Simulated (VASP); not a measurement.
Here is a VASP 6.6.1 calculation.

File INCAR:

```
SYSTEM = P
PREC     = Accurate       ! precision mode
ENCUT    = 500            ! plane-wave cutoff, eV
EDIFF    = 1E-6           ! SCF threshold, eV
ISMEAR   = 0              ! smearing method
SIGMA    = 0.1            ! smearing width, eV
LREAL    = .False.        ! projectors in reciprocal space
LASPH    = .True.         ! aspherical terms in the spheres
NELM     = 120            ! most SCF steps
ALGO     = Normal         ! electronic algorithm
ISIF     = 2              ! what is computed and relaxed
LWAVE    = .False.        ! write WAVECAR
LCHARG   = .False.        ! write CHGCAR
NBANDS   = 8              ! bands
GGA_COMPAT= .False.
```

The input KPOINTS:

```
Automatic mesh
0
Gamma
  24 24 24
  0 0 0
```

POSCAR

```
P
1.0
   -1.2416913951      1.2416913951      1.2416913951
    1.2416913951     -1.2416913951      1.2416913951
    1.2416913951      1.2416913951     -1.2416913951
P
1
Direct
    0.0000000000      0.0000000000      0.0000000000
```

Potentials or basis: VASP PAW LDA potentials, release 64 (P).

Launch:

```sh
$ cat potpaw_LDA.64/P/POTCAR > POTCAR
$ mpirun -np 1 vasp_std > vasp.out
```

(1) What does it give for the pressure?

(2) Predict the band gap on the k mesh.

Answers

(1) 197.5 GPa.

(2) zero (an odd number of electrons rules out a gap without spin polarisation).

Caveat: the cell stands under pressure; an odd number of electrons without spin polarisation forces a metal; a magnetic or distorted state may lie lower.

Cost: the LDA single point behind this took 9.5 s on one MPI rank of Intel Xeon 8481C. The host was shared with other jobs.
